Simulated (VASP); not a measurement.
Here is a VASP 6.6.1 calculation.

File INCAR:

```
  PREC = Accurate
  ENCUT = 520
  EDIFF = 1E-6
  ISMEAR = 0
  SIGMA = 0.005
  LREAL = F
  LASPH = T
  NELM = 100
  ALGO = Normal
  ISIF = 2
  LWAVE = F
  LCHARG = F
  GGA = PS
  NBANDS = 12
  ISYM = 0
```

File KPOINTS:

```
Automatic mesh
0
Gamma
  1 1 1
```

POSCAR

```
CO
1.0
   15.0000000000      0.0000000000      0.0000000000
    0.0000000000     15.5000000000      0.0000000000
    0.0000000000      0.0000000000     16.0000000000
C O
1 1
Direct
    0.5018252607      0.4990326826      0.4646504069
    0.4981747393      0.5009673174      0.5353495931
```

Potentials or basis: VASP PAW PBE potentials, release 64 (C, O).

Run with:

```console
$ cat potpaw_PBE.64/C/POTCAR potpaw_PBE.64/O/POTCAR > POTCAR
$ mpirun -np 1 vasp_gam > vasp.out
```

Problem. Estimate the gap between the frontier levels.

Solution. 6.93 eV.

Problem. What does it give for the largest force?

Solution. 1.038 eV/Å.

Forces in eV/Å, atoms in the order of the input:
```
C    0.050 -0.027 -1.037
O   -0.050  0.027  1.037
```

Caveat: the PAW data sets were made with another functional, which shifts forces and pressure a little.

Run time: the PBEsol single point behind this (2 atoms in its input) took 4.7 min of wall time on one MPI rank of Intel Xeon Platinum 8259CL (Skylake/Cascade Lake). The host was shared, so the time is rough.
